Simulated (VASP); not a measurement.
# Cu (P1) in VASP: single point with LDA

Aim: the single point of Cu with LDA.

Everything below comes from runs of VASP 6.6.1. Logs are shortened: lines on timing, memory, paths and dates and some standing lists are left out, and cuts for length are marked.

**1. The cell of the first run**

The typed cell holds 4 atoms: a = 2.527 Å, b = 2.527 Å, c = 8.248 Å, α = 90.00°, β = 90.00°, γ = 120.00°.

**2. Single point, LDA**

Input file INCAR:

```
PREC = Accurate ; ENCUT = 820
EDIFF = 1E-6 ; ISMEAR = -1
SIGMA = 0.1 ; LREAL = F
LASPH = T ; NELM = 120
ALGO = Normal ; ISIF = 2
LWAVE = F ; LCHARG = F
NBANDS = 46 ; GGA_COMPAT = F
```

Input file KPOINTS:

```
Automatic mesh
0
Gamma
  7 7 2
```

Input file POSCAR:

```
Cu
1.0
    2.5265350172      0.0000000000      0.0000000000
   -1.2632675086      2.1880510449      0.0000000000
    0.0000000000      0.0000000000      8.2480272865
Cu
4
Direct
    0.9952300000      0.0002200000      0.9983600000
    0.3277700000      0.6622900000      0.2501700000
    0.0056100000      0.0010200000      0.4991700000
    0.6601900000      0.3208400000      0.7500800000
```

Potentials or basis: VASP PAW LDA potentials, release 64 (Cu_sv_GW).

Launch:

```sh
> cat potpaw_LDA.64/Cu_sv_GW/POTCAR > POTCAR
> mpirun -np 1 vasp_std > vasp.out
```

OUTCAR:

```text
PREC = Accurate
   ENCUT = 820
   EDIFF = 1E-6
   ISMEAR = -1
   LREAL = F
   LASPH = T
   NELM = 120
   ISIF = 2

 ion  position               nearest neighbor table
   1  0.995  0.000  0.998-   4 2.50   4 2.51   4 2.53   2 2.53   2 2.54   2 2.54
   2  0.328  0.662  0.250-   3 2.51   3 2.51   1 2.53   3 2.53   1 2.54   1 2.54
   3  0.006  0.001  0.499-   2 2.51   2 2.51   4 2.52   4 2.53   2 2.53   4 2.55
   4  0.660  0.321  0.750-   1 2.50   1 2.51   3 2.52   3 2.53   1 2.53   3 2.55

  LATTYP: Found a hexagonal cell.
 ALAT       =     2.5265350172
 C/A-ratio  =     3.2645608433

  Lattice vectors:

 A1 = (   2.5265350172,   0.0000000000,   0.0000000000)
 A2 = (  -1.2632675086,   2.1880510449,   0.0000000000)
 A3 = (   0.0000000000,   0.0000000000,   8.2480272865)

Analysis of symmetry for initial positions (statically):
=====================================================================
 Subroutine PRICEL returns:
 Original cell was already a primitive cell.

 Routine SETGRP: Setting up the symmetry group for a
 hexagonal supercell.

 Subroutine GETGRP returns: Found  1 space group operations
 (whereof  1 operations were pure point group operations)
 out of a pool of 24 trial point group operations.

The static configuration has the point symmetry C_1 .

Analysis of symmetry for dynamics (positions and initial velocities):
=====================================================================
 Subroutine PRICEL returns:
 Original cell was already a primitive cell.

 Routine SETGRP: Setting up the symmetry group for a
 hexagonal supercell.

 Subroutine GETGRP returns: Found  1 space group operations
 (whereof  1 operations were pure point group operations)
 out of a pool of 24 trial point group operations.

The dynamic configuration has the point symmetry C_1 .

 Subroutine INISYM returns: Found  1 space group operations
 (whereof  1 operations are pure point group operations),
 and found     1 'primitive' translations

----------------------------------------------------------------------------------------

                                     Primitive cell

  volume of cell :      45.5966
[... 79 lines left out ...]
   dimension x,y,z NGXF=    48 NGYF=   48 NGZF=  160
   ions per type =               4
   NGX,Y,Z   is equivalent  to a cutoff of  15.79, 15.79, 16.12 a.u.
   NGXF,Y,Z  is equivalent  to a cutoff of  31.58, 31.58, 32.25 a.u.
 SYSTEM =  unknown system
   PREC   = accura    normal or accurate (medium, high low for compatibility)
   ISTART =      0    job   : 0-new  1-cont  2-samecut
   ICHARG =      2    charge: 1-file 2-atom 10-const
   ISPIN  =      1    spin polarized calculation?
   LNONCOLLINEAR =      F non collinear calculations
   LSORBIT =      F    spin-orbit coupling
   LASPH  =      T    aspherical Exc in radial PAW
   ENCUT  =  820.0 eV  60.27 Ry    7.76 a.u.   5.90  5.90 19.26*2*pi/ulx,y,z
   NELM   =    120;   NELMIN=  2; NELMDL= -5     # of ELM steps
   EDIFF  = 0.1E-05   stopping-criterion for ELM
   LREAL  =      F    real-space projection
[... 7 lines left out ...]
   TEBEG  =    0.0;   TEEND  =   0.0 temperature during run
   PSTRESS=    0.0 pullay stress
   NELECT =      76.0000    total number of electrons
   NUPDOWN=      -1.0000    fix difference up-down
   EMIN   =  10.00;   EMAX   =-10.00  energy-range for DOS
   EFERMI =   0.00;   METHOD = LEGACY
   ISMEAR =    -1;   SIGMA  =   0.10  broadening in eV -4-tet -1-fermi 0-gaus
   EFERMI_NEDOS =   21; number of points for ismear=-14 and -15
   IALGO  =     38    algorithm
   IMIX   =      4    mixing-type and parameters
     AMIX     =   0.40;   BMIX     =  1.00
     AMIX_MAG =   1.60;   BMIX_MAG =  1.00
  volume/ion in A,a.u.               =      11.40        76.93
  Fermi-wavevector in a.u.,A,eV,Ry     =   1.941043  3.668039 51.261943  3.767647
  Thomas-Fermi vector in A             =   2.970786
   LORBIT       =      0    0 simple, 1 ext, 2 COOP (PROOUT), +10 PAW based schemes
   GGA     = CA    functional components
   LHFCALC =     F    Hartree Fock is set to
   AEXX    =    0.0000 exact exchange contribution
   IVDW    =     0    specifies the selected vdW correction
   LEPSILON=     F    determine dielectric tensor
   LRPA    =     F    only Hartree local field effects (RPA)
 non-spin polarized calculation
  energy-cutoff  :      820.00
  volume of cell :       45.60
 maximum number of plane-waves:      2454
   NGX = 11   NGY = 11   NGZ = 39

 number of electron      76.0000015 magnetization

 Free energy of the ion-electron system (eV)
  ---------------------------------------------------
  ext. energy  EPLUGINS =         0.00000000
  ---------------------------------------------------
  free energy    TOTEN  =       -19.46313520 eV

  energy without entropy =      -19.43184203  energy(sigma->0) =      -19.44748861

 E-fermi :   7.5900     XC(G=0): -14.0533

 val. band max:        7.5759385988   @ k =  -0.4286   0.4286   0.0000
 cond. band min:       7.5912932315   @ k =   0.4286   0.0000   0.0000
 fundamental gap:      0.0153546327
 Fermi energy:         7.5899662056

 k-point     1 :       0.0000    0.0000    0.0000
  band No.  band energies     occupation
      1    -103.9648      2.00000
      2    -103.9549      2.00000
      3    -103.9452      2.00000
      4    -103.9403      2.00000
      5     -61.9878      2.00000
      6     -61.9273      2.00000
[... 1165 lines left out ...]
     45      15.5813      0.00000
     46      17.0450      0.00000

 [... further k-points ...]

------------------------ aborting loop because EDIFF is reached ----------------------------------------

  FORCE on cell =-STRESS in cart. coord.  units (eV):
  Direction    XX          YY          ZZ          XY          YZ          ZX
  --------------------------------------------------------------------------------------
  -------------------------------------------------------------------------------------
  Total       -2.5886492     -2.6710452     -2.6000170     -0.0213105     -0.0033173      0.0047556
  in kB      -90.9600988    -93.8553333    -91.3595394     -0.7488105     -0.1165627      0.1671016
  external PRESSURE =     -92.0583239 kB  Pullay stress =       0.0000000 kB

 VOLUME and BASIS-vectors are now :
 -----------------------------------------------------------------------------
  energy-cutoff  :      820.00
  volume of cell :       45.60
      direct lattice vectors                 reciprocal lattice vectors
     2.526535017  0.000000000  0.000000000     0.395798987  0.228513865  0.000000000
    -1.263267509  2.188051045  0.000000000     0.000000000  0.457027729  0.000000000
     0.000000000  0.000000000  8.248027286     0.000000000  0.000000000  0.121241112

 POSITION                                       TOTAL-FORCE (eV/Angst)
 -----------------------------------------------------------------------------------
      2.51421      0.00048      8.23450         0.012367     -0.030171      0.108255
     -0.00853      1.44912      2.06341         0.013530      0.018580     -0.085202
      0.01289      0.00223      4.11717        -0.027877     -0.031385      0.055554
      1.26269      0.70201      6.18668         0.001981      0.042976     -0.078607
 -----------------------------------------------------------------------------------
    total drift:                               -0.000942     -0.000616     -0.001459

  FREE ENERGIE OF THE ION-ELECTRON SYSTEM (eV)
  ---------------------------------------------------
  free  energy   TOTEN  =       -19.4631351989 eV

  energy  without entropy=      -19.4318420287  energy(sigma->0) =      -19.44748861
```

OSZICAR:

```text
N       E                     dE             d eps       ncg     rms          rms(c)
DAV:   1     0.242520993323E+04    0.24252E+04   -0.53181E+04  6618   0.756E+03
DAV:   2     0.482549737343E+03   -0.19427E+04   -0.18854E+04  6044   0.170E+03
DAV:   3     0.216511671244E+02   -0.46090E+03   -0.42622E+03  8104   0.113E+03
DAV:   4    -0.184190521249E+02   -0.40070E+02   -0.38255E+02  7970   0.480E+02
DAV:   5    -0.230414381578E+02   -0.46224E+01   -0.45809E+01  8992   0.167E+02    0.169E+01
DAV:   6    -0.217607243025E+02    0.12807E+01   -0.43790E+01  7592   0.284E+02    0.111E+01
DAV:   7    -0.194796026995E+02    0.22811E+01   -0.12215E+01  6960   0.161E+02    0.331E+00
DAV:   8    -0.194702880986E+02    0.93146E-02   -0.53116E-01  8432   0.205E+01    0.772E-01
DAV:   9    -0.194631461544E+02    0.71419E-02   -0.63576E-02  8312   0.122E+01    0.217E-01
DAV:  10    -0.194631526232E+02   -0.64688E-05   -0.68802E-03  7544   0.542E+00    0.131E-01
DAV:  11    -0.194631640345E+02   -0.11411E-04   -0.13230E-03  9072   0.121E+00    0.515E-02
DAV:  12    -0.194631410561E+02    0.22978E-04   -0.12027E-04  8120   0.735E-01    0.266E-02
DAV:  13    -0.194631359548E+02    0.51013E-05   -0.37376E-05  8568   0.354E-01    0.111E-02
DAV:  14    -0.194631351989E+02    0.75590E-06   -0.79560E-06  6080   0.161E-01
   1 F= -.19463135E+02 E0= -.19447489E+02  d E =-.312932E-01
```

Wall time 3.6 min (1 thread of Intel Xeon Platinum 8488C (Sapphire Rapids), shared host); peak memory 0.28 GiB.

What came out:

```
Free energy            : -19.4631 eV
Pressure               : -9.2 GPa
Largest force          : 0.113 eV/Å
Band gap on the k mesh : zero (bands 38 and 39 overlap by 4.26 eV)
```

Forces on the atoms (eV/Å):
```
Cu   0.012 -0.030  0.108
Cu   0.014  0.019 -0.085
Cu  -0.028 -0.031  0.056
Cu   0.002  0.043 -0.079
```

Levels at points of the mesh, in eV from the Fermi level:
```
           k point  band 35  band 36  band 37  band 38  band 39  band 40  band 41  band 42
(0.00, 0.00, 0.00)    -2.15    -1.96    -1.96    -1.67    -1.66    -1.08     3.94    12.69
(0.00, 0.00, 0.50)    -2.26    -2.25    -1.81    -1.80    -1.78    -1.77     7.10     7.13
```

Caveat: the k points lie up to 0.41 Å⁻¹ apart, too coarse for converged energies and pressures of a metal.
